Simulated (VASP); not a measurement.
ZnCdTeS4, 7 atoms in the cell. The structure is tetragonal, space group P4/mmm (No. 123). Conventional cell: a = 5.060 Å, b = 5.060 Å, c = 5.755 Å, α = 90.00°, β = 90.00°, γ = 90.00°. Zn (site symmetry 4/mmm) has 8 S at 2.88 Å and 4 Te at 3.58 Å within 3.8 Å. Cd (site symmetry 4/mmm) has 2 Te at 2.88 Å and 8 S at 2.94 Å within 3.8 Å. Te (site symmetry 4/mmm) has 2 Cd at 2.88 Å and 8 S at 2.88 Å and 4 Zn at 3.58 Å within 3.8 Å. S (site symmetry 2mm) has 6 S at 2.77 to 3.58 Å and 2 Zn at 2.88 Å and 2 Te at 2.88 Å and 2 Cd at 2.94 Å within 3.7 Å. The cell was generated, and may not be a known phase.

| Quantity | Value |
| --- | --- |
| Program | VASP 6.6.1 |
| Task | single point |
| Functional | PBE |
| Potentials or basis | VASP PAW PBE potentials, release 64 (Zn, Cd, Te, S) |
| Cutoff | 500 eV |
| k mesh | 3 × 3 × 2 |
| Occupations | gaussian, width 0.15 eV |
| Spin | no spin polarisation |
| Dipole correction | no |
| Further INCAR settings | ALGO = Normal; EDIFF = 1e-06; NBANDS = 36 |

Potentials or basis: VASP PAW PBE potentials, release 64 (Zn, Cd, Te, S).

The run is started by

```bash
$ cat potpaw_PBE.64/Zn/POTCAR potpaw_PBE.64/Cd/POTCAR potpaw_PBE.64/Te/POTCAR potpaw_PBE.64/S/POTCAR > POTCAR
$ mpirun -np 1 vasp_std > vasp.out
```

Hardware: 1 thread of Intel Xeon 8481C, on a shared host.

Question: How long does it take, and how much memory?

Answer: Wall time 58 s on 1 thread of Intel Xeon 8481C, with other jobs on the host, peak memory 0.25 GiB. Counts: scf iterations 14, k points 6.
